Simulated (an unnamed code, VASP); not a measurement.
One calculation of CdF2, two programs

POSCAR

```
CdF2
1.0
    2.6940000000      2.6940000000      0.0000000000
   -2.6940000000      2.6940000000      0.0000000000
    0.0000000000      2.6940000000      2.6940000000
Cd F
1 2
Direct
    0.0000000000      0.0000000000      0.0000000000
    0.2500000000      0.7500000000      0.5000000000
    0.7500000000      0.2500000000      0.5000000000
```

INCAR.step1

```
PREC = Accurate
ENCUT = 770
ISMEAR = 0
SIGMA = 0.01
LREAL = False
LASPH = True
NELM = 120
NBANDS = 24
GGA = PE
ALGO = Normal
EDIFF = 1E-5
LWAVE = True
LCHARG = False
GGA_COMPAT = False
```

Contents of INCAR.step2:

```
PREC = Accurate
ENCUT = 770
EDIFF = 1E-6
ISMEAR = 0
SIGMA = 0.01
LREAL = False
LASPH = True
NELM = 120
ALGO = Normal
ISIF = 2
LWAVE = False
LCHARG = True
METAGGA = R2SCAN
LMIXTAU = True
LELF = True
LVHAR = True
NBANDS = 24
ISTART = 1
GGA_COMPAT = False
```

The input KPOINTS:

```
regular mesh
0
Gamma
  8 8 8
```

Input for the unnamed code:

```yaml
crystal:
  lattice:
    - [2.694, 2.694, 0.0]
    - [-2.694, 2.694, 0.0]
    - [0.0, 2.694, 2.694]
  atoms:
    - { symbol: Cd, position: [0.0, 0.0, 0.0] }
    - { symbol: F, position: [0.25, 0.75, 0.5] }
    - { symbol: F, position: [0.75, 0.25, 0.5] }
kpoints:
  mp_grid: { grid: [8, 8, 8] }
scf:
  occupations: { method: fixed }
  convergence: { dr2_threshold: 1.0e-10 }
hamiltonian:
  xc: r2scan
  pseudopotentials: { kind: paw }
output:
  forces: true
  stress: true
  eigenstates:
    kpoints:
      - [0.0, 0.0, 0.0]
      - [-0.75, 0.25, -0.25]
      - [-0.75, -0.25, -0.5]
      - [-0.5, -0.5, -0.75]
      - [-0.5, -0.5, -0.5]
      - [-0.5, 0.5, 0.0]
      - [0.0, 0.0, -0.5]
      - [0.0, -0.5, -0.5]
      - [0.0, 0.5, 0.0]
      - [-0.5, 0.0, 0.0]
      - [-0.5, 0.0, -0.5]
  eigenvalues: true
```

Change from the starting cell: unstrained.

Alike in both runs: task single point; functional r2SCAN; k mesh 8 × 8 × 8; no spin polarisation.

|  | VASP | unnamed code |
| --- | --- | --- |
| version | VASP 6.6.1 | unnamed code |
| potentials or method | VASP PAW PBE potentials, release 64 (Cd_sv_GW, F) | PAW with the unnamed code's default frozen-core files, scalar-relativistic |
| plane-wave cutoff (eV) | 770 | 500 |
| occupations | gaussian, width 0.01 eV | fixed |
| valence electrons in the cell | 34 | 34 |

```tsv
	VASP	unnamed code	unnamed code less VASP
gap on the k mesh at the Fermi level (eV)	3.79	3.79	+0.006
pressure (GPa)	-0.4	0.0	+0.42
```

VASP's potentials were made for PBE, not for r2SCAN.

How long it took:

- unnamed code: 3.7 s of wall time on 1 thread of an Intel Xeon Platinum 8375C (Ice Lake), started by `dft run input.yaml --threads 1 --pin off --max-ram 3072MiB --backend cpu --events-out ev --progress --plain --runs-dir out`.

Each time is that of a single run on a host shared with other jobs, which can slow it. A run may also have computed things that aren't shown. The unnamed code was a development build. These times show the scale of the cost.
